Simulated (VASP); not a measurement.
Wanted: the native input for a VASP 6.6.1 run.

```
Task                    : single point
Functional              : PBEsol
Potentials or basis     : VASP PAW PBE potentials, release 64 (Fe)
Cutoff                  : 520 eV
k mesh                  : 12 × 11 × 6
Occupations             : fermi-dirac, width 0.05 eV
Spin                    : collinear spin, ferromagnetic start
Starting moments        : [3.0, 3.0] μB
Hubbard terms           : Fe d U = 4.0 eV
Dipole correction       : no
k mesh for the DOS      : 18 × 17 × 9
Occupations for the DOS : tetrahedron
Further INCAR settings  : ALGO = Normal; EDIFF = 1e-06; NBANDS = 19
```

Crystal: Fe.

```
Fe
1.0
     2.41537    0.00000    0.00000
     1.20126    2.35867    0.00000
     0.00726   -0.00016    4.27309
Fe
2
Direct
  0.13700 0.22948 0.25000
  0.86300 0.77052 0.75000
```

The input as run:

POSCAR

```
Fe
1.0
    2.4153734936      0.0000000000      0.0000000000
    1.2012560615      2.3586740141      0.0000000000
    0.0072576999     -0.0001609533      4.2730867543
Fe
2
Direct
    0.1369953700      0.2294846600      0.2499991000
    0.8630046300      0.7705153400      0.7500009000
```

INCAR.step1

```
  PREC = Accurate
  ENCUT = 520
  EDIFF = 1E-6
  ISMEAR = -1
  SIGMA = 0.05
  LREAL = F
  LASPH = T
  NELM = 200
  ALGO = Normal
  ISIF = 2
  LWAVE = F
  LCHARG = T
  ISPIN = 2
  MAGMOM = 3 3
  LMAXMIX = 4
  LDAU = T
  LDAUTYPE = 2
  LDAUL = 2
  LDAUU = 4
  LDAUJ = 0
  LDAUPRINT = 1
  GGA = PS
  NBANDS = 19
  GGA_COMPAT = F
  NEDOS = 2001
  LORBIT = 11
```

KPOINTS.step1

```
Automatic mesh
0
Gamma
  12 11 6
```

INCAR.step2

```
  PREC = Accurate
  ENCUT = 520
  EDIFF = 1E-6
  ISMEAR = -5
  SIGMA = 0.05
  LREAL = F
  LASPH = T
  NELM = 200
  ALGO = Normal
  ISIF = 2
  LWAVE = F
  LCHARG = F
  ISPIN = 2
  MAGMOM = 3 3
  LORBIT = 11
  LMAXMIX = 4
  LDAU = T
  LDAUTYPE = 2
  LDAUL = 2
  LDAUU = 4
  LDAUJ = 0
  LDAUPRINT = 1
  GGA = PS
  NBANDS = 19
  NEDOS = 2001
  ICHARG = 11
  GGA_COMPAT = F
```

KPOINTS.step2

```
Automatic mesh
0
Gamma
  18 17 9
```

Potentials or basis: VASP PAW PBE potentials, release 64 (Fe).

The run is started by

```console
$ cat potpaw_PBE.64/Fe/POTCAR > POTCAR
$ cp INCAR.step1 INCAR
$ cp KPOINTS.step1 KPOINTS
$ mpirun -np 1 vasp_std > vasp.out
$ cp INCAR.step2 INCAR
$ cp KPOINTS.step2 KPOINTS
$ mpirun -np 1 vasp_std > vasp.out
```

Results of the run:

```json
{
 "Net moment": "5.87 μB per cell",
 "Site moments": "Fe +3.02 μB",
 "Valence electrons inside the program's atomic spheres": "Fe 7.19"
}
```

Caveat: the U is typed as a test and isn't derived for this compound.

Wall time 16 min on 1 thread of Oxide Virtual Turin-like Processor, on a shared host, peak memory 0.87 GiB.
